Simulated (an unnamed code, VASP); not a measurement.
# Two plane-wave programs on Ba2TeS

```
CELL_PARAMETERS angstrom
4.79268 0.00000 0.00000
0.00000 4.79268 0.00000
0.00000 0.00000 6.78397
ATOMIC_POSITIONS crystal
S 0.00000 0.00000 0.00000
Ba 0.00000 0.00000 0.50000
Ba 0.50000 0.50000 0.00000
Te 0.50000 0.50000 0.50000
```

Alike in both runs: task single point; functional r2SCAN; k mesh 4 × 4 × 4; no spin polarisation.

|  | VASP | unnamed code |
| --- | --- | --- |
| version | VASP 6.6.1 | unnamed code |
| potentials or method | VASP PAW PBE potentials, release 64 (S, Ba_sv, Te) | plane waves, PAW |
| plane-wave cutoff (eV) | 520 | 500 |
| occupations | gaussian, width 0.01 eV | fixed |
| valence electrons in the cell | 32 | 42 |

VASP gave:

```
gap on the k mesh at the Fermi level (eV) : 2.06
pressure (GPa)                            : 0.4
```

Task: Estimate the unnamed code's values.

Result: gap on the k mesh at the Fermi level (eV): 2.14; pressure (GPa): 0.0.

VASP's potentials were made for PBE, not for r2SCAN. VASP's potentials hold 32 valence electrons a cell and the unnamed code's 42, so a difference there can come from the potentials and not from the codes.

Neither program's run includes spin-orbit coupling.

Run times:

|  | VASP | unnamed code |
| --- | --- | --- |
| wall time | not given | 12 s |
| run on | 1 core | 2 threads |
| processor | Intel Xeon 8259CL | Arm Neoverse N1 |
| launch command | `mpirun -np 1 vasp_std > vasp.out` | `dft run input.yaml --threads 2 --pin off --max-ram 2764MiB --backend cpu --events-out ev --progress --plain --runs-dir out` |

Each time is that of a single run on a shared host, so it is rough. A time includes anything else that the run computed. The unnamed code was a development build.
